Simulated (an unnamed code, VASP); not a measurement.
One calculation of Zn2Ga2O3, two programs

```
CELL_PARAMETERS angstrom
2.98004 0.00000 0.00000
-1.49002 2.58079 0.00000
0.00000 0.00000 13.44338
ATOMIC_POSITIONS crystal
Zn 0.33333 0.66667 0.41583
Zn 0.66667 0.33333 0.58417
Ga 0.33333 0.66667 0.10553
Ga 0.66667 0.33333 0.89447
O 0.66667 0.33333 0.16372
O 0.33333 0.66667 0.83628
O 0.00000 0.00000 0.00000
```

Alike in both runs: functional PBE; k mesh 4 × 4 × 1; occupations gaussian, width 0.15 eV; no spin polarisation.

The unnamed code relaxed the structure, and its values are those at the end. VASP's run is a single point on that final structure, the one shown.

|  | VASP | unnamed code |
| --- | --- | --- |
| version | VASP 6.6.1 | unnamed code |
| potentials or method | VASP PAW PBE potentials, release 64 (Zn, Ga_d, O) | scalar-relativistic, plane waves, PAW |
| plane-wave cutoff (eV) | 520 | 420 |
| valence electrons in the cell | 68 | 68 |

|  | VASP | unnamed code | unnamed code less VASP |
| --- | --- | --- | --- |
| gap on the k mesh at the Fermi level (eV) | none | none | - |
| pressure (GPa) | 0.6 | 0.1 | -0.48 |
| rms of the force components (eV/Å) | 0.014 | 0.006 | -0.0077 |

A gap of «none» marks a metal or a gap that the smearing closes. The functional is the same, so the differences come from potentials, cutoffs and numerics.

The k mesh is coarse, so the values compare programs but aren't converged.

Cost of the runs:

- unnamed code: 30 s of wall time on 1 thread of an Intel Xeon at 2.7 GHz, started by `dft run input.yaml --threads 1 --pin off --max-ram 2560MiB --backend cpu --events-out ev --progress --plain --runs-dir out`.

Each run was timed once on a host shared with other jobs, which can slow it. The unnamed code's time covers its whole relaxation, of 12 steps. The unnamed code was a development build. These times show the scale of the cost.
